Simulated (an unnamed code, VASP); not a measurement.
## AgBr: VASP beside the unnamed code

```
Ag Br
1.0
    -0.02584    2.86689    2.86689
     2.86689   -0.02584    2.86689
     2.86689    2.86689   -0.02584
Ag Br
1 1
Cartesian
  0.0000 0.0000 0.0000
  2.8540 2.8540 2.8540
```

Change from the starting cell: shear_111 strain -1.3%.

Alike in both runs: task single point; functional PBE; k mesh 8 × 8 × 8; occupations fermi-dirac, width 0.02 eV; no spin polarisation.

```csv
,VASP,unnamed code
version,VASP 6.6.1,unnamed code
potentials or method,"VASP PAW PBE potentials, release 64 (Ag, Br)","plane waves, PAW"
plane-wave cutoff (eV),500,420
valence electrons in the cell,18,26
```

```csv
,VASP,unnamed code,unnamed code less VASP
pressure (GPa),1.8,1.8,+0.04
"traceless stress, the component that is largest in VASP (GPa)",0.06,0.06,0.000
```

VASP's potentials hold 18 valence electrons a cell and the unnamed code's 26, so a difference there can come from the potentials and not from the codes.

Cost of the runs:

|  | VASP | unnamed code |
| --- | --- | --- |
| wall time | not given | 1.8 s |
| run on | 1 core | 4 threads |
| processor | Intel Xeon 8259CL | Arm Neoverse N1 |
| launch command | `mpirun -np 1 vasp_std > vasp.out` | `dft run input.yaml --threads 4 --pin off --max-ram 3686MiB --backend cpu --events-out ev --progress --plain --runs-dir out` |

Each run was timed once on a shared host, so it is rough. A time includes anything else that the run computed. The unnamed code was a development build.
